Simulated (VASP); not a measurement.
# TlFe2H4O2 (C2/m) in VASP: single point with PBE

Aim: the single point of TlFe2H4O2 with PBE.

Program: VASP 6.6.1. These are calculated values, not measurements. Logs are shortened: lines on timing, memory, paths and dates and some standing lists are left out, and cuts for length are marked.

## Step 1: The cell of the first run

Symmetry: C2/m, No. 12, monoclinic system. Conventional cell: a = 6.887 Å, b = 8.121 Å, c = 3.406 Å, α = 90.00°, β = 97.60°, γ = 90.00°. Within 2.7 Å of Tl (site symmetry 2/m) lie 2 O at 1.95 Å and 4 Fe at 2.35 to 2.36 Å and 4 H at 2.61 Å. Fe (site symmetry m) has 2 H at 2.13 Å and 2 Tl at 2.35 to 2.36 Å within 2.8 Å. O (site symmetry 2) has 2 H at 0.92 Å within 1.2 Å. H (site symmetry 1) has 1 O at 0.92 Å within 1.2 Å.

## Step 2: Single point, PBE

The input, INCAR:

```
PREC = Accurate ; ENCUT = 520
EDIFF = 1E-7 ; ISMEAR = 1
SIGMA = 0.1359 ; LREAL = F
LASPH = T ; NELM = 60
ALGO = Normal ; ISIF = 2
LWAVE = F ; LCHARG = F
GGA = PE ; NBANDS = 32
```

The input, KPOINTS:

```
Automatic mesh
0
Gamma
  5 5 7
```

The input, POSCAR:

```
TlFe2H4O2
1.0
    3.4437170000      4.0605560000      0.0000000000
    3.4437170000     -4.0605560000      0.0000000000
    0.4504560000      0.0000000000     -3.3759990000
Tl Fe O H
1 2 2 4
Direct
    0.0000000000      0.0000000000      0.0000000000
    0.2385000000      0.2385000000      0.4384000000
    0.7615000000      0.7615000000      0.5616000000
    0.2396000000      0.7604000000      0.0000000000
    0.7604000000      0.2396000000      0.0000000000
    0.3990000000      0.7810000000      0.8610000000
    0.2190000000      0.6010000000      0.1390000000
    0.6010000000      0.2190000000      0.1390000000
    0.7810000000      0.3990000000      0.8610000000
```

Potentials or basis: VASP PAW PBE potentials, release 64 (Tl_d, Fe, O, H).

Launch:

```console
$ cat potpaw_PBE.64/Tl_d/POTCAR potpaw_PBE.64/Fe/POTCAR potpaw_PBE.64/O/POTCAR potpaw_PBE.64/H/POTCAR > POTCAR
$ mpirun -np 1 vasp_std > vasp.out
```

OUTCAR:

```text
PREC = Accurate
   ENCUT = 520
   EDIFF = 1E-7
   ISMEAR = 1
   LREAL = F
   LASPH = T
   NELM = 60
   ISIF = 2
   GGA = PE

 ion  position               nearest neighbor table
   1  0.000  0.000  0.000-   4 1.95   5 1.95   3 2.35   2 2.35   3 2.36   2 2.36
   2  0.239  0.239  0.438-   1 2.35   1 2.36
   3  0.761  0.761  0.562-   1 2.35   1 2.36
   4  0.240  0.760  0.000-   6 0.92   7 0.92   1 1.95
   5  0.760  0.240  0.000-   8 0.92   9 0.92   1 1.95
   6  0.399  0.781  0.861-   4 0.92
   7  0.219  0.601  0.139-   4 0.92
   8  0.601  0.219  0.139-   5 0.92
   9  0.781  0.399  0.861-   5 0.92

  LATTYP: Found a base centered monoclinic cell.
 ALAT       =     6.8874340000
 B/A-ratio  =     1.1791201193
 C/A-ratio  =     0.4945119412
 COS(beta)  =    -0.1322568402

  Lattice vectors:

 A1 = (  -3.4437170000,  -4.0605560000,   0.0000000000)
 A2 = (  -3.4437170000,   4.0605560000,   0.0000000000)
 A3 = (   0.4504560000,   0.0000000000,  -3.3759990000)

Analysis of symmetry for initial positions (statically):
=====================================================================
 Subroutine PRICEL returns:
 Original cell was already a primitive cell.

 Routine SETGRP: Setting up the symmetry group for a
 base centered monoclinic supercell.

 Subroutine GETGRP returns: Found  4 space group operations
 (whereof  4 operations were pure point group operations)
 out of a pool of  4 trial point group operations.

The static configuration has the point symmetry C_2h.

Analysis of symmetry for dynamics (positions and initial velocities):
=====================================================================
 Subroutine PRICEL returns:
 Original cell was already a primitive cell.

 Routine SETGRP: Setting up the symmetry group for a
 base centered monoclinic supercell.

 Subroutine GETGRP returns: Found  4 space group operations
 (whereof  4 operations were pure point group operations)
 out of a pool of  4 trial point group operations.

The dynamic configuration has the point symmetry C_2h.

 Subroutine INISYM returns: Found  4 space group operations
 (whereof  4 operations are pure point group operations),
 and found     1 'primitive' translations

----------------------------------------------------------------------------------------

                                     Primitive cell

  volume of cell :      94.4159

  direct lattice vectors                    reciprocal lattice vectors
     3.443717000  4.060556000  0.000000000     0.145191954  0.123135846  0.019372810
     3.443717000 -4.060556000  0.000000000     0.145191954 -0.123135846  0.019372810
     0.450456000  0.000000000 -3.375999000     0.000000000  0.000000000 -0.296208619

  length of vectors
     5.324218422  5.324218422  3.405918357     0.191359468  0.191359468  0.296208619

  position of ions in fractional coordinates (direct lattice)
     0.000000000  0.000000000  0.000000000
     0.238500000  0.238500000  0.438400000
     0.761500000  0.761500000  0.561600000
     0.239600000  0.760400000  0.000000000
     0.760400000  0.239600000  0.000000000
     0.399000000  0.781000000  0.861000000
     0.219000000  0.601000000  0.139000000
     0.601000000  0.219000000  0.139000000
     0.781000000  0.399000000  0.861000000

  ion indices of the primitive-cell ions
   primitive index   ion index
                 1           1
                 2           2
                 3           3
                 4           4
                 5           5
                 6           6
                 7           7
                 8           8
                 9           9

----------------------------------------------------------------------------------------

 KPOINTS: Automatic mesh

Automatic generation of k-mesh.
 Grid dimensions read from file:
 generate k-points for:    5    5    7

 Generating k-lattice:

  Cartesian coordinates                     Fractional coordinates (reciprocal lattice)
     0.029038391  0.024627169  0.003874562     0.200000000  0.000000000  0.000000000
     0.029038391 -0.024627169  0.003874562     0.000000000  0.200000000  0.000000000
     0.000000000  0.000000000 -0.042315517     0.000000000  0.000000000  0.142857143

  Length of vectors
     0.038271894  0.038271894  0.042315517

  Shift w.r.t. Gamma in fractional coordinates (k-lattice)
     0.000000000  0.000000000  0.000000000

 Subroutine IBZKPT returns following result:
 ===========================================

 Found     54 irreducible k-points:

 Following reciprocal coordinates:
            Coordinates               Weight
  0.000000  0.000000  0.000000      1.000000
  0.200000 -0.000000  0.000000      4.000000
  0.400000  0.000000  0.000000      4.000000
  0.200000  0.200000  0.000000      2.000000
  0.400000  0.200000 -0.000000      4.000000
 -0.400000  0.200000 -0.000000      4.000000
[... 16 lines left out ...]
 -0.200000 -0.400000  0.142857      4.000000
 -0.200000 -0.200000  0.142857      2.000000
 [... further k-points ...]
   k-points           NKPTS =     54   k-points in BZ     NKDIM =     54   number of bands    NBANDS=     32
   number of dos      NEDOS =    301   number of ions     NIONS =      9
   total plane-waves  NPLWV =  44800
   dimension x,y,z NGX =    40 NGY =   40 NGZ =   28
   dimension x,y,z NGXF=    80 NGYF=   80 NGZF=   56
   ions per type =               1   2   2   4
   NGX,Y,Z   is equivalent  to a cutoff of  12.49, 12.49, 13.67 a.u.
   NGXF,Y,Z  is equivalent  to a cutoff of  24.98, 24.98, 27.33 a.u.
 SYSTEM =  unknown system
   PREC   = accura    normal or accurate (medium, high low for compatibility)
   ISTART =      0    job   : 0-new  1-cont  2-samecut
   ICHARG =      2    charge: 1-file 2-atom 10-const
   ISPIN  =      1    spin polarized calculation?
   LNONCOLLINEAR =      F non collinear calculations
   LSORBIT =      F    spin-orbit coupling
   LASPH  =      T    aspherical Exc in radial PAW
   ENCUT  =  520.0 eV  38.22 Ry    6.18 a.u.   9.90  9.90  6.33*2*pi/ulx,y,z
   NELM   =     60;   NELMIN=  2; NELMDL= -5     # of ELM steps
   EDIFF  = 0.1E-06   stopping-criterion for ELM
   LREAL  =      F    real-space projection
   EDIFFG = 0.1E-05   stopping-criterion for IOM
   NSW    =      0    number of steps for IOM
   IBRION =     -1    ionic relax: 0-MD 1-quasi-New 2-CG
   NFREE  =      0    steps in history (QN), initial steepest desc. (CG)
   ISIF   =      2    stress and relaxation
   ISYM   =      2    0-nonsym 1-usesym 2-fastsym
   POTIM  = 0.5000    time-step for ionic-motion
   TEBEG  =    0.0;   TEEND  =   0.0 temperature during run
   PSTRESS=    0.0 pullay stress
   NELECT =      45.0000    total number of electrons
   NUPDOWN=      -1.0000    fix difference up-down
   EMIN   =  10.00;   EMAX   =-10.00  energy-range for DOS
   EFERMI =   0.00;   METHOD = LEGACY
   ISMEAR =     1;   SIGMA  =   0.14  broadening in eV -4-tet -1-fermi 0-gaus
   EFERMI_NEDOS =   21; number of points for ismear=-14 and -15
   IALGO  =     38    algorithm
   IMIX   =      4    mixing-type and parameters
     AMIX     =   0.40;   BMIX     =  1.00
     AMIX_MAG =   1.60;   BMIX_MAG =  1.00
  volume/ion in A,a.u.               =      10.49        70.79
  Fermi-wavevector in a.u.,A,eV,Ry     =   1.278784  2.416552 22.249457  1.635289
  Thomas-Fermi vector in A             =   2.411307
   LORBIT       =      0    0 simple, 1 ext, 2 COOP (PROOUT), +10 PAW based schemes
   GGA     = PE    functional components
   LHFCALC =     F    Hartree Fock is set to
   AEXX    =    0.0000 exact exchange contribution
   IVDW    =     0    specifies the selected vdW correction
   LEPSILON=     F    determine dielectric tensor
   LRPA    =     F    only Hartree local field effects (RPA)
 non-spin polarized calculation
 Methfessel and Paxton  Order N= 1 SIGMA  =   0.14
  energy-cutoff  :      520.00
  volume of cell :       94.42
 maximum number of plane-waves:      2567
   NGX = 19   NGY = 19   NGZ = 13

 number of electron      45.0000006 magnetization

 Free energy of the ion-electron system (eV)
  ---------------------------------------------------
  ext. energy  EPLUGINS =         0.00000000
  ---------------------------------------------------
  free energy    TOTEN  =       -31.64309054 eV

  energy without entropy =      -31.62853325  energy(sigma->0) =      -31.63823811

 E-fermi :   4.0190     XC(G=0): -10.1137

 val. band max:        4.0169742266   @ k =   0.2000   0.2000   0.1429
 cond. band min:       4.0200885283   @ k =  -0.4000   0.4000   0.0000
 fundamental gap:      0.0031143017
 Fermi energy:         4.0190026144

 k-point     1 :       0.0000    0.0000    0.0000
  band No.  band energies     occupation
      1     -19.8682      2.00000
      2     -19.5314      2.00000
      3      -9.4236      2.00000
      4      -8.5568      2.00000
      5      -8.0417      2.00000
      6      -7.9978      2.00000
[... 24 lines left out ...]
     31      10.9462      0.00000
     32      11.5449      0.00000

 k-point     2 :       0.2000   -0.0000    0.0000
  band No.  band energies     occupation
      1     -19.8495      2.00000
      2     -19.5493      2.00000
      3      -9.4100      2.00000
      4      -8.5178      2.00000
      5      -8.0401      2.00000
      6      -7.9979      2.00000
[... 24 lines left out ...]
     31      11.2059      0.00000
     32      11.6572      0.00000

 k-point     3 :       0.4000    0.0000    0.0000
  band No.  band energies     occupation
      1     -19.8131      2.00000
      2     -19.5848      2.00000
      3      -9.3888      2.00000
      4      -8.4499      2.00000
      5      -8.0361      2.00000
      6      -7.9981      2.00000
[... 24 lines left out ...]
     31      12.4700      0.00000
     32      12.9858      0.00000

 k-point     4 :       0.2000    0.2000    0.0000
  band No.  band energies     occupation
      1     -19.8334      2.00000
      2     -19.5641      2.00000
      3      -9.4177      2.00000
      4      -8.4625      2.00000
      5      -8.0396      2.00000
      6      -7.9980      2.00000
[... 24 lines left out ...]
     31      11.4510      0.00000
     32      11.9939      0.00000

 k-point     5 :       0.4000    0.2000   -0.0000
  band No.  band energies     occupation
      1     -19.8010      2.00000
      2     -19.5949      2.00000
      3      -9.4036      2.00000
      4      -8.3982      2.00000
      5      -8.0357      2.00000
      6      -7.9982      2.00000
[... 584 lines left out ...]
     31      11.8904      0.00000
     32      12.4781      0.00000

 k-point    22 :      -0.4000   -0.4000    0.1429
  band No.  band energies     occupation
      1     -19.7612      2.00000
      2     -19.6024      2.00000
      3      -9.3998      2.00000
      4      -8.3407      2.00000
      5      -8.0256      2.00000
      6      -7.9053      2.00000
[... 24 lines left out ...]
     31      12.0984      0.00000
     32      13.3045      0.00000

 k-point    23 :      -0.2000   -0.4000    0.1429
  band No.  band energies     occupation
      1     -19.7841      2.00000
      2     -19.5818      2.00000
      3      -9.3899      2.00000
      4      -8.4065      2.00000
      5      -8.0223      2.00000
      6      -7.9088      2.00000
[... 24 lines left out ...]
     31      12.0654      0.00000
     32      12.9472      0.00000

 k-point    24 :      -0.2000   -0.2000    0.1429
  band No.  band energies     occupation
      1     -19.8147      2.00000
      2     -19.5522      2.00000
      3      -9.4012      2.00000
      4      -8.4629      2.00000
      5      -8.0206      2.00000
      6      -7.9126      2.00000
[... 24 lines left out ...]
     31      12.0054      0.00000
     32      12.4549      0.00000

 [... further k-points ...]

------------------------ aborting loop because EDIFF is reached ----------------------------------------

  FORCE on cell =-STRESS in cart. coord.  units (eV):
  Direction    XX          YY          ZZ          XY          YZ          ZX
  --------------------------------------------------------------------------------------
  -------------------------------------------------------------------------------------
  Total       17.7092309     41.2830310     16.2951198      0.0000000      0.0000000      7.3100230
  in kB      300.5142149    700.5463818    276.5176625      0.0000000      0.0000000    124.0463703
  external PRESSURE =     425.8594197 kB  Pullay stress =       0.0000000 kB

 VOLUME and BASIS-vectors are now :
 -----------------------------------------------------------------------------
  energy-cutoff  :      520.00
  volume of cell :       94.42
      direct lattice vectors                 reciprocal lattice vectors
     3.443717000  4.060556000  0.000000000     0.145191954  0.123135846  0.019372810
     3.443717000 -4.060556000  0.000000000     0.145191954 -0.123135846  0.019372810
     0.450456000  0.000000000 -3.375999000     0.000000000  0.000000000 -0.296208619

 POSITION                                       TOTAL-FORCE (eV/Angst)
 -----------------------------------------------------------------------------------
      0.00000      0.00000      0.00000         0.000000      0.000000      0.000000
      1.84013      0.00000     -1.48004         3.596864      0.000000      0.286565
      5.49776      0.00000     -1.89596        -3.596864      0.000000     -0.286565
      3.44372     -2.11474      0.00000         0.000000      2.824541      0.000000
      3.44372      2.11474      0.00000         0.000000     -2.824541     -0.000000
      4.45143     -1.55113     -2.90674         2.895939      2.650983      2.427093
      2.88646     -1.55113     -0.46926        -2.895939      2.650983     -2.427093
      2.88646      1.55113     -0.46926        -2.895939     -2.650983     -2.427093
      4.45143      1.55113     -2.90674         2.895939     -2.650983      2.427093
 -----------------------------------------------------------------------------------
    total drift:                                0.000000     -0.000000     -0.000000

  FREE ENERGIE OF THE ION-ELECTRON SYSTEM (eV)
  ---------------------------------------------------
  free  energy   TOTEN  =       -31.6430905350 eV

  energy  without entropy=      -31.6285332520  energy(sigma->0) =      -31.63823811
```

Run time: 5.6 min. Hardware: 1 thread of AMD EPYC 7R13, shared host; peak memory 0.28 GiB.

Results:

```yaml
Free_energy: -31.6431 eV
Pressure: 42.6 GPa
Largest_force: 4.616 eV/Å
Band_gap_on_the_k_mesh: zero (an odd number of electrons rules out a gap without spin polarisation)
```

Forces in eV/Å, atoms in the order of the input:
```
Tl   0.000  0.000  0.000
Fe   3.597  0.000  0.287
Fe  -3.597  0.000 -0.287
O    0.000  2.825  0.000
O    0.000 -2.825  0.000
H    2.896  2.651  2.427
H   -2.896  2.651 -2.427
H   -2.896 -2.651 -2.427
H    2.896 -2.651  2.427
```

Caveat: the cell stands under pressure; spin-orbit coupling is left out, which moves the levels of the heavy elements; an odd number of electrons without spin polarisation forces a metal; a magnetic or distorted state may lie lower; the run has no spin polarisation. Spin polarisation is off, so any magnetic state and its effect on volume and gap are missing.
